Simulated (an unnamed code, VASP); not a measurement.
**Two plane-wave programs on Ru**

The input POSCAR:

```
Ru
1.0
    2.7024647927      0.0000000000      0.0000000000
   -1.3512323964      2.3404031633      0.0000000000
    0.0000000000      0.0000000000      4.1378638442
Ru
2
Direct
    0.3333333333      0.6666666667      0.2500000000
    0.6666666667      0.3333333333      0.7500000000
```

File INCAR.step1:

```
SYSTEM = Ru
  PREC = Accurate
  ENCUT = 550
  ISMEAR = 0
  SIGMA = 0.1
  LREAL = .FALSE.
  LASPH = .TRUE.
  NELM = 120
  NBANDS = 21
  GGA = PE
  ALGO = Normal
  EDIFF = 1E-5
  LWAVE = .TRUE.
  LCHARG = .FALSE.
  GGA_COMPAT = .FALSE.
```

The input INCAR.step2:

```
SYSTEM = Ru
  PREC = Accurate
  ENCUT = 550
  EDIFF = 1E-6
  ISMEAR = 0
  SIGMA = 0.1
  LREAL = .FALSE.
  LASPH = .TRUE.
  NELM = 120
  ALGO = Normal
  ISIF = 2
  LWAVE = .FALSE.
  LCHARG = .TRUE.
  METAGGA = R2SCAN
  LMIXTAU = .TRUE.
  LELF = .TRUE.
  LVHAR = .TRUE.
  NBANDS = 21
  ISTART = 1
  GGA_COMPAT = .FALSE.
```

KPOINTS

```
Automatic mesh
0
G
  24 24 12
  0 0 0
```

Input for the unnamed code:

```yaml
crystal:
  lattice:
    - [2.7024647927, 0.0, 0.0]
    - [-1.3512323964, 2.3404031633, 0.0]
    - [0.0, 0.0, 4.1378638442]
  atoms:
    - { symbol: Ru, position: [0.3333333333, 0.6666666667, 0.25] }
    - { symbol: Ru, position: [0.6666666667, 0.3333333333, 0.75] }
basis:
  ecutwfc: 500
kpoints:
  mp_grid: { grid: [24, 24, 12] }
hamiltonian:
  xc: r2scan
scf:
  occupations: { method: gaussian, width: 0.1 }
output:
  forces: true
  stress: true
  eigenvalues: true
```

Change from the starting cell: strain along c alone, the other axes held, atoms relaxed: -3.0 %.

Alike in both runs: task single point; functional r2SCAN; k mesh 24 × 24 × 12; occupations gaussian, width 0.1 eV; no spin polarisation.

```csv
,VASP,unnamed code
version,VASP 6.6.1,unnamed code
potentials or method,"VASP PAW PBE potentials, release 64 (Ru_pv)","scalar-relativistic, plane waves, PAW"
plane-wave cutoff (eV),550,500
valence electrons in the cell,28,32
```

|  | VASP | unnamed code | unnamed code less VASP |
| --- | --- | --- | --- |
| gap on the k mesh at the Fermi level (eV) | none | none | - |
| pressure (GPa) | 13.8 | 12.0 | -1.79 |
| traceless stress, the component that is largest in VASP (GPa) | 10.51 | 10.32 | -0.192 |

VASP's potentials were made for PBE, not for r2SCAN. A gap of «none» marks a metal or a gap that the smearing closes. With one functional, cell and mesh, what is left measures potentials, basis and numerics. VASP's potentials hold 28 valence electrons a cell and the unnamed code's 32, so a difference there can come from the potentials and not from the codes.

Time and hardware:

|  | unnamed code | VASP |
| --- | --- | --- |
| wall time | 6.9 s | not given |
| run on | 1 thread | 1 core |
| processor | AMD EPYC 9R45 (Zen 5) | AMD EPYC 9R45 (Zen 5) |
| launch command | `dft run input.yaml --threads 1 --pin off --max-ram 2560MiB --backend cpu --events-out ev --progress --plain --runs-dir out` | `mpirun -np 1 vasp_std > vasp.out` |

Each time is that of a single run on a host shared with other jobs, which can slow it. A run may also have computed things that aren't shown. The unnamed code was a development build. These times show the scale of the cost.
